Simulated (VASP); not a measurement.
# CdSb2C (I-42d) in VASP: a series of runs

CdSb2C is run at these levels: PBE, r2SCAN; tasks: single point.

All numbers are computed with VASP 6.6.1; they aren't measurements. Logs are shortened: lines on timing, memory, paths and dates and some standing lists are left out, and cuts for length are marked.

## Step 1: The cell of the first run

Symmetry: I-42d, No. 122, tetragonal system. Conventional cell: a = 6.089 Å, b = 6.089 Å, c = 10.245 Å, α = 90.00°, β = 90.00°, γ = 90.00°. Within 3.7 Å of Cd (site symmetry -4) lie 4 Sb at 2.81 Å. Sb (site symmetry 2) has 2 C at 2.25 Å and 2 Cd at 2.81 Å within 3.0 Å. Within 3.0 Å of C (site symmetry -4) lie 4 Sb at 2.25 Å.

## Step 2: Single point, PBE

File INCAR:

```
PREC = Accurate
ENCUT = 520
EDIFF = 1E-7
ISMEAR = -1
SIGMA = 0.02
LREAL = False
LASPH = True
NELM = 100
ALGO = Normal
ISIF = 2
LWAVE = False
LCHARG = False
GGA = PE
NBANDS = 36
```

File KPOINTS:

```
regular mesh
0
Gamma
  6 6 6
```

File POSCAR:

```
CdSb2C
1.0
   -3.0444077078      3.0444077078      5.1222655273
    3.0444077078     -3.0444077078      5.1222655273
    3.0444077078      3.0444077078     -5.1222655273
Cd Sb C
2 4 2
Direct
    0.0000000000      0.0000000000      0.0000000000
    0.7500000000      0.2500000000      0.5000000000
    0.3750000000      0.4513221463      0.5763221463
    0.2013221463      0.6250000000      0.0763221463
    0.8750000000      0.7986778537      0.4236778537
    0.5486778537      0.1250000000     -0.0763221463
    0.5000000000      0.5000000000      0.0000000000
    0.2500000000      0.7500000000      0.5000000000
```

Potentials or basis: VASP PAW PBE potentials, release 64 (Cd, Sb, C).

Command:

```bash
cat potpaw_PBE.64/Cd/POTCAR potpaw_PBE.64/Sb/POTCAR potpaw_PBE.64/C/POTCAR > POTCAR
mpirun -np 1 vasp_std > vasp.out
```

OUTCAR:

```text
PREC = Accurate
   ENCUT = 520
   EDIFF = 1E-7
   ISMEAR = -1
   LREAL = False
   LASPH = True
   NELM = 100
   ISIF = 2
   GGA = PE

 ion  position               nearest neighbor table
   1  0.000  0.000  0.000-   3 2.81   6 2.81   5 2.81   4 2.81
   2  0.750  0.250  0.500-   4 2.81   5 2.81   6 2.81   3 2.81
   3  0.375  0.451  0.576-   7 2.25   8 2.25   1 2.81   2 2.81   6 3.66   4 3.66   4 3.66   6 3.66
                             5 3.71   5 3.71
   4  0.201  0.625  0.076-   7 2.25   8 2.25   2 2.81   1 2.81   5 3.66   3 3.66   3 3.66   5 3.66
                             6 3.71   6 3.71
   5  0.875  0.799  0.424-   7 2.25   8 2.25   1 2.81   2 2.81   4 3.66   6 3.66   6 3.66   4 3.66
                             3 3.71   3 3.71
   6  0.549  0.125  0.924-   7 2.25   8 2.25   2 2.81   1 2.81   3 3.66   5 3.66   3 3.66   5 3.66
                             4 3.71   4 3.71
   7  0.500  0.500  0.000-   3 2.25   4 2.25   5 2.25   6 2.25
   8  0.250  0.750  0.500-   3 2.25   4 2.25   5 2.25   6 2.25

  LATTYP: Found a body centered tetragonal cell.
 ALAT       =     6.0888154156
 C/A-ratio  =     1.6825162787

  Lattice vectors:

 A1 = (  -3.0444077078,   3.0444077078,   5.1222655273)
 A2 = (   3.0444077078,  -3.0444077078,   5.1222655273)
 A3 = (   3.0444077078,   3.0444077078,  -5.1222655273)

Analysis of symmetry for initial positions (statically):
=====================================================================
 Subroutine PRICEL returns:
 Original cell was already a primitive cell.

 Routine SETGRP: Setting up the symmetry group for a
 body centered tetragonal supercell.

 Subroutine GETGRP returns: Found  8 space group operations
 (whereof  4 operations were pure point group operations)
 out of a pool of 16 trial point group operations.

The static configuration has the point symmetry S_4 .
 The point group associated with its full space group is D_2d.

Analysis of symmetry for dynamics (positions and initial velocities):
=====================================================================
 Subroutine PRICEL returns:
 Original cell was already a primitive cell.

 Routine SETGRP: Setting up the symmetry group for a
 body centered tetragonal supercell.

 Subroutine GETGRP returns: Found  8 space group operations
 (whereof  4 operations were pure point group operations)
 out of a pool of 16 trial point group operations.

The dynamic configuration has the point symmetry S_4 .
 The point group associated with its full space group is D_2d.

 Subroutine INISYM returns: Found  8 space group operations
 (whereof  4 operations are pure point group operations),
 and found     1 'primitive' translations

----------------------------------------------------------------------------------------

                                     Primitive cell

  volume of cell :     189.9012

  direct lattice vectors                    reciprocal lattice vectors
    -3.044407708  3.044407708  5.122265527     0.000000000  0.164235558  0.097613058
     3.044407708 -3.044407708  5.122265527     0.164235558  0.000000000  0.097613058
     3.044407708  3.044407708 -5.122265527     0.164235558  0.164235558  0.000000000

  length of vectors
     6.691370616  6.691370616  6.691370616     0.191053992  0.191053992  0.232264154

  position of ions in fractional coordinates (direct lattice)
     0.000000000  0.000000000  0.000000000
     0.750000000  0.250000000  0.500000000
     0.375000000  0.451322146  0.576322146
     0.201322146  0.625000000  0.076322146
     0.875000000  0.798677854  0.423677854
     0.548677854  0.125000000  0.923677854
     0.500000000  0.500000000  0.000000000
     0.250000000  0.750000000  0.500000000

  ion indices of the primitive-cell ions
   primitive index   ion index
                 1           1
                 2           2
                 3           3
                 4           4
                 5           5
                 6           6
                 7           7
                 8           8

----------------------------------------------------------------------------------------

 KPOINTS: regular mesh

Automatic generation of k-mesh.
 Grid dimensions read from file:
 generate k-points for:    6    6    6

 Generating k-lattice:

  Cartesian coordinates                     Fractional coordinates (reciprocal lattice)
     0.000000000  0.027372593  0.016268843     0.166666667  0.000000000 -0.000000000
     0.027372593  0.000000000  0.016268843     0.000000000  0.166666667 -0.000000000
     0.027372593  0.027372593  0.000000000     0.000000000  0.000000000  0.166666667

  Length of vectors
     0.031842332  0.031842332  0.038710692

  Shift w.r.t. Gamma in fractional coordinates (k-lattice)
     0.000000000  0.000000000  0.000000000

 Subroutine IBZKPT returns following result:
 ===========================================

 Found     30 irreducible k-points:

 Following reciprocal coordinates:
            Coordinates               Weight
  0.000000  0.000000  0.000000      1.000000
  0.166667  0.000000 -0.000000      8.000000
  0.333333  0.000000 -0.000000      8.000000
  0.500000  0.000000 -0.000000      4.000000
  0.166667  0.166667 -0.000000      8.000000
  0.333333  0.166667 -0.000000     16.000000
[... 16 lines left out ...]
 -0.333333 -0.333333  0.166667      8.000000
 -0.166667 -0.333333  0.166667      8.000000
 [... further k-points ...]
   k-points           NKPTS =     30   k-points in BZ     NKDIM =     30   number of bands    NBANDS=     36
   number of dos      NEDOS =    301   number of ions     NIONS =      8
   total plane-waves  NPLWV = 125000
   dimension x,y,z NGX =    50 NGY =   50 NGZ =   50
   dimension x,y,z NGXF=   100 NGYF=  100 NGZF=  100
   ions per type =               2   4   2
   NGX,Y,Z   is equivalent  to a cutoff of  12.42, 12.42, 12.42 a.u.
   NGXF,Y,Z  is equivalent  to a cutoff of  24.84, 24.84, 24.84 a.u.
 SYSTEM =  unknown system
   PREC   = accura    normal or accurate (medium, high low for compatibility)
   ISTART =      0    job   : 0-new  1-cont  2-samecut
   ICHARG =      2    charge: 1-file 2-atom 10-const
   ISPIN  =      1    spin polarized calculation?
   LNONCOLLINEAR =      F non collinear calculations
   LSORBIT =      F    spin-orbit coupling
   LASPH  =      T    aspherical Exc in radial PAW
   ENCUT  =  520.0 eV  38.22 Ry    6.18 a.u.  12.44 12.44 12.44*2*pi/ulx,y,z
   NELM   =    100;   NELMIN=  2; NELMDL= -5     # of ELM steps
   EDIFF  = 0.1E-06   stopping-criterion for ELM
   LREAL  =      F    real-space projection
   EDIFFG = 0.1E-05   stopping-criterion for IOM
   NSW    =      0    number of steps for IOM
   IBRION =     -1    ionic relax: 0-MD 1-quasi-New 2-CG
   NFREE  =      0    steps in history (QN), initial steepest desc. (CG)
   ISIF   =      2    stress and relaxation
   ISYM   =      2    0-nonsym 1-usesym 2-fastsym
   POTIM  = 0.5000    time-step for ionic-motion
   TEBEG  =    0.0;   TEEND  =   0.0 temperature during run
   PSTRESS=    0.0 pullay stress
   NELECT =      52.0000    total number of electrons
   NUPDOWN=      -1.0000    fix difference up-down
   EMIN   =  10.00;   EMAX   =-10.00  energy-range for DOS
   EFERMI =   0.00;   METHOD = LEGACY
   ISMEAR =    -1;   SIGMA  =   0.02  broadening in eV -4-tet -1-fermi 0-gaus
   EFERMI_NEDOS =   21; number of points for ismear=-14 and -15
   IALGO  =     38    algorithm
   IMIX   =      4    mixing-type and parameters
     AMIX     =   0.40;   BMIX     =  1.00
     AMIX_MAG =   1.60;   BMIX_MAG =  1.00
  volume/ion in A,a.u.               =      23.74       160.19
  Fermi-wavevector in a.u.,A,eV,Ry     =   1.063082  2.008933 15.376530  1.130143
  Thomas-Fermi vector in A             =   2.198555
   LORBIT       =      0    0 simple, 1 ext, 2 COOP (PROOUT), +10 PAW based schemes
   GGA     = PE    functional components
   LHFCALC =     F    Hartree Fock is set to
   AEXX    =    0.0000 exact exchange contribution
   IVDW    =     0    specifies the selected vdW correction
   LEPSILON=     F    determine dielectric tensor
   LRPA    =     F    only Hartree local field effects (RPA)
 non-spin polarized calculation
  energy-cutoff  :      520.00
  volume of cell :      189.90
 maximum number of plane-waves:      5139
 NGX is ok and might be reduce to    50
   NGX = 25   NGY = 25   NGZ = 25

 number of electron      52.0000002 magnetization

 Free energy of the ion-electron system (eV)
  ---------------------------------------------------
  ext. energy  EPLUGINS =         0.00000000
  ---------------------------------------------------
  free energy    TOTEN  =       -30.89794646 eV

  energy without entropy =      -30.89786980  energy(sigma->0) =      -30.89790813

 E-fermi :   5.4612     XC(G=0):  -9.7032

 val. band max:        5.3459987841   @ k =  -0.1667   0.3333   0.1667
 cond. band min:       5.5267139899   @ k =   0.0000   0.0000   0.0000
 fundamental gap:      0.1807152058
 Fermi energy:         5.4612217051

 k-point     1 :       0.0000    0.0000    0.0000
  band No.  band energies     occupation
      1      -8.2764      2.00000
      2      -5.9732      2.00000
      3      -4.4622      2.00000
      4      -4.4622      2.00000
      5      -4.4492      2.00000
      6      -3.4257      2.00000
[... 28 lines left out ...]
     35      10.2501      0.00000
     36      10.2501      0.00000

 k-point     2 :       0.1667    0.0000   -0.0000
  band No.  band energies     occupation
      1      -8.1932      2.00000
      2      -6.2048      2.00000
      3      -4.5151      2.00000
      4      -4.4577      2.00000
      5      -4.2822      2.00000
      6      -3.4339      2.00000
[... 28 lines left out ...]
     35       9.9029      0.00000
     36      10.2546      0.00000
[... 817 lines left out ...]
     35       9.7031      0.00000
     36      10.2417      0.00000

 k-point    24 :      -0.1667   -0.3333    0.1667
  band No.  band energies     occupation
      1      -8.0088      2.00000
      2      -6.6354      2.00000
      3      -4.5331      2.00000
      4      -4.4734      2.00000
      5      -3.9891      2.00000
      6      -3.4625      2.00000
[... 28 lines left out ...]
     35       9.8191      0.00000
     36      10.1558      0.00000

 [... further k-points ...]

------------------------ aborting loop because EDIFF is reached ----------------------------------------

  FORCE on cell =-STRESS in cart. coord.  units (eV):
  Direction    XX          YY          ZZ          XY          YZ          ZX
  --------------------------------------------------------------------------------------
  -------------------------------------------------------------------------------------
  Total        2.0852278      2.0852278      1.7158955      0.0000000      0.0000000      0.0000000
  in kB       17.5928573     17.5928573     14.4768381      0.0000000      0.0000000      0.0000000
  external PRESSURE =      16.5541842 kB  Pullay stress =       0.0000000 kB

 VOLUME and BASIS-vectors are now :
 -----------------------------------------------------------------------------
  energy-cutoff  :      520.00
  volume of cell :      189.90
      direct lattice vectors                 reciprocal lattice vectors
    -3.044407708  3.044407708  5.122265527     0.000000000  0.164235558  0.097613058
     3.044407708 -3.044407708  5.122265527     0.164235558  0.000000000  0.097613058
     3.044407708  3.044407708 -5.122265527     0.164235558  0.164235558  0.000000000

 POSITION                                       TOTAL-FORCE (eV/Angst)
 -----------------------------------------------------------------------------------
      0.00000      0.00000      0.00000        -0.000000     -0.000000     -0.000000
     -0.00000      3.04441      2.56113        -0.000000     -0.000000      0.000000
      1.98692      1.52220      1.28057         0.010385     -0.000000      0.000000
      1.52220     -1.05749      3.84170        -0.000000      0.010385      0.000000
      1.05749      1.52220      6.40283        -0.010385     -0.000000      0.000000
      1.52220      4.10190     -1.28057        -0.000000     -0.010385      0.000000
      0.00000      0.00000      5.12227        -0.000000     -0.000000      0.000000
      3.04441     -0.00000      2.56113        -0.000000     -0.000000      0.000000
 -----------------------------------------------------------------------------------
    total drift:                               -0.000002     -0.000002     -0.000002

  FREE ENERGIE OF THE ION-ELECTRON SYSTEM (eV)
  ---------------------------------------------------
  free  energy   TOTEN  =       -30.8979464601 eV

  energy  without entropy=      -30.8978698047  energy(sigma->0) =      -30.89790813
```

It took 8.9 min on 1 thread of Oxide Virtual Turin-like, shared host; peak memory 0.42 GiB.

Results:

```yaml
Free_energy: -30.8979 eV
Pressure: 1.7 GPa
Largest_force: 0.010 eV/Å
Band_gap_on_the_k_mesh: 0.18 eV (least direct gap 0.32 eV)
```

Forces on the atoms (eV/Å):
```
Cd   0.000  0.000  0.000
Cd   0.000  0.000  0.000
Sb   0.010  0.000  0.000
Sb   0.000  0.010  0.000
Sb  -0.010  0.000  0.000
Sb   0.000 -0.010  0.000
C    0.000  0.000  0.000
C    0.000  0.000  0.000
```

Stress tensor (GPa, compression positive):
```
1.76 0.00 0.00
0.00 1.76 0.00
0.00 0.00 1.45
```

Caveat: semilocal functionals underestimate gaps, and a narrow one can read as zero; spin-orbit coupling is left out, which moves the levels of the heavy elements. A k mesh can miss the band edges.

## Step 3: Single point, PBE

This run uses another cell than the first one, of 24.30 Å³/atom.

File INCAR:

```
SYSTEM = CdSb2C
  PREC = Accurate
  ENCUT = 520
  EDIFF = 1E-6
  ISMEAR = -1
  SIGMA = 0.02
  LREAL = .FALSE.
  LASPH = .TRUE.
  NELM = 60
  ALGO = Normal
  ISIF = 2
  LWAVE = .FALSE.
  LCHARG = .FALSE.
  GGA = PE
  NBANDS = 36
```

File KPOINTS:

```
regular mesh
0
G
  6 6 6
  0 0 0
```

File POSCAR:

```
CdSb2C
1.0
   -3.0722058073      3.0722058073      5.1483789906
    3.0722058073     -3.0722058073      5.1483789906
    3.0722058073      3.0722058073     -5.1483789906
Cd Sb C
2 4 2
Direct
    0.0000000000      0.0000000000      0.0000000000
    0.7500000000      0.2500000000      0.5000000000
    0.3750000000      0.4524834669      0.5774834669
    0.2024834669      0.6250000000      0.0774834669
    0.8750000000      0.7975165331      0.4225165331
    0.5475165331      0.1250000000     -0.0774834669
    0.5000000000      0.5000000000      0.0000000000
    0.2500000000      0.7500000000      0.5000000000
```

Potentials or basis: VASP PAW PBE potentials, release 64 (Cd, Sb, C).

Command:

```bash
cat potpaw_PBE.64/Cd/POTCAR potpaw_PBE.64/Sb/POTCAR potpaw_PBE.64/C/POTCAR > POTCAR
mpirun -np 1 vasp_std > vasp.out
```

Run time: 9.2 min. Hardware: 1 thread of Oxide Virtual Turin-like, shared host; peak memory 0.42 GiB.

It converged, with:

```yaml
Free_energy: -30.9232 eV
Pressure: 0.1 GPa
Largest_force: 0.020 eV/Å
Band_gap_on_the_k_mesh: 0.18 eV (least direct gap 0.46 eV)
```

Forces in eV/Å, atoms in the order of the input:
```
Cd   0.000  0.000  0.000
Cd   0.000  0.000  0.000
Sb  -0.020  0.000  0.000
Sb   0.000 -0.020  0.000
Sb   0.020  0.000  0.000
Sb   0.000  0.020  0.000
C    0.000  0.000  0.000
C    0.000  0.000  0.000
```

Levels at points of the mesh, in eV from the valence-band top:
| k point | band 22 | band 23 | band 24 | band 25 | band 26 | band 27 | band 28 | band 29 | band 30 | band 31 |
| --- | --- | --- | --- | --- | --- | --- | --- | --- | --- | --- |
| (0.00, 0.00, 0.00) | -2.21 | -2.21 | -0.37 | -0.37 | -0.28 | 0.18 | 0.43 | 0.53 | 2.46 | 2.46 |
| (0.50, 0.00, 0.00) | -3.02 | -2.15 | -1.65 | -0.73 | -0.30 | 1.38 | 1.42 | 2.12 | 2.31 | 3.11 |
| (0.50, 0.50, 0.00) | -2.33 | -1.31 | -1.31 | -0.57 | -0.57 | 0.51 | 0.51 | 1.92 | 1.92 | 3.09 |
| (0.50, 0.50, 0.50) | -2.36 | -2.28 | -2.28 | -0.38 | -0.38 | 0.66 | 0.66 | 1.88 | 1.88 | 2.33 |

Caveat: semilocal functionals underestimate gaps, and a narrow one can read as zero; spin-orbit coupling is left out, which moves the levels of the heavy elements. A k mesh can miss the band edges.

## Step 4: Single point, r2SCAN

File POSCAR:

```
CdSb2C
1.0
   -3.0444077078      3.0444077078      5.1222655273
    3.0444077078     -3.0444077078      5.1222655273
    3.0444077078      3.0444077078     -5.1222655273
Cd Sb C
2 4 2
Direct
    0.0000000000      0.0000000000      0.0000000000
    0.7500000000      0.2500000000      0.5000000000
    0.3750000000      0.4513221463      0.5763221463
    0.2013221463      0.6250000000      0.0763221463
    0.8750000000      0.7986778537      0.4236778537
    0.5486778537      0.1250000000     -0.0763221463
    0.5000000000      0.5000000000      0.0000000000
    0.2500000000      0.7500000000      0.5000000000
```

File INCAR.step1:

```
SYSTEM = CdSb2C
  ALGO = Normal
  EDIFF = 1E-4
  ENCUT = 520
  GGA = PE
  ISMEAR = -1
  LASPH = .TRUE.
  LCHARG = .FALSE.
  LREAL = .FALSE.
  LWAVE = .TRUE.
  NBANDS = 36
  NELM = 100
  PREC = Accurate
  SIGMA = 0.02
```

File INCAR.step2:

```
SYSTEM = CdSb2C
  ALGO = Normal
  EDIFF = 1E-7
  ENCUT = 520
  ISIF = 2
  ISMEAR = -1
  ISTART = 1
  LASPH = .TRUE.
  LCHARG = .TRUE.
  LELF = .TRUE.
  LMIXTAU = .TRUE.
  LREAL = .FALSE.
  LVHAR = .TRUE.
  LWAVE = .FALSE.
  METAGGA = R2SCAN
  NBANDS = 36
  NELM = 100
  PREC = Accurate
  SIGMA = 0.02
```

File KPOINTS:

```
k-points
0
G
  6 6 6
  0 0 0
```

Command:

```bash
cat potpaw_PBE.64/Cd/POTCAR potpaw_PBE.64/Sb/POTCAR potpaw_PBE.64/C/POTCAR > POTCAR
cp INCAR.step1 INCAR
mpirun -np 1 vasp_std > vasp.out
cp INCAR.step2 INCAR
mpirun -np 1 vasp_std > vasp.out
```

Wall time 34 min (1 thread of Oxide Virtual Turin-like, shared host); peak memory 0.46 GiB.

The run converged. Its results:

```
Free energy            : -157.4654 eV
Pressure               : 0.2 GPa
Largest force          : 0.041 eV/Å
Band gap on the k mesh : 0.16 eV
```

Forces in eV/Å, atoms in the order of the input:
```
Cd   0.000  0.000  0.000
Cd   0.000  0.000  0.000
Sb  -0.041  0.000  0.000
Sb   0.000 -0.041  0.000
Sb   0.041  0.000  0.000
Sb   0.000  0.041  0.000
C    0.000  0.000  0.000
C    0.000  0.000  0.000
```

Levels at points of the mesh, in eV from the valence-band top:
```tsv
k point	band 23	band 24	band 25	band 26	band 27	band 28	band 29	band 30
(0.00, 0.00, 0.00)	-2.46	-0.45	-0.45	0.00	0.16	0.59	0.65	2.70
(0.50, 0.00, 0.00)	-2.33	-1.82	-0.82	-0.36	1.53	1.56	2.36	2.56
(0.50, 0.50, 0.00)	-1.45	-1.45	-0.66	-0.66	0.68	0.68	2.16	2.16
(0.50, 0.50, 0.50)	-2.41	-2.41	-0.54	-0.54	0.77	0.77	2.13	2.13
```

Caveat: semilocal functionals underestimate gaps, and a narrow one can read as zero; the PAW data sets were made with another functional, which shifts forces and pressure a little; spin-orbit coupling is left out, which moves the levels of the heavy elements.

## Step 5: The runs side by side

```tsv
level	cell	gap on the mesh (eV)	pressure (GPa)	largest force (eV/Å)
PBE	a = 6.691 Å, angles 125.9, 125.9, 80.1°, 8 atoms, atomic positions A	0.18	1.7	0.01
PBE	a = 6.737 Å, angles 125.7, 125.7, 80.3°, 8 atoms, atomic positions B	0.18	0.1	0.02
r2SCAN	a = 6.691 Å, angles 125.9, 125.9, 80.1°, 8 atoms, atomic positions A	0.16	0.2	0.04
```

Alike in all rows: task single point; potentials or basis VASP PAW PBE potentials, release 64 (Cd, Sb, C); no spin polarisation; k mesh 6 × 6 × 6; cutoff (eV) 520; smearing fermi-dirac 0.02 eV.

Caveats: semilocal functionals underestimate gaps, and a narrow one can read as zero; spin-orbit coupling is left out, which moves the levels of the heavy elements; the PAW data sets were made with another functional, which shifts forces and pressure a little (at least some runs).

Absolute energies hang on the potentials; compare differences alone.
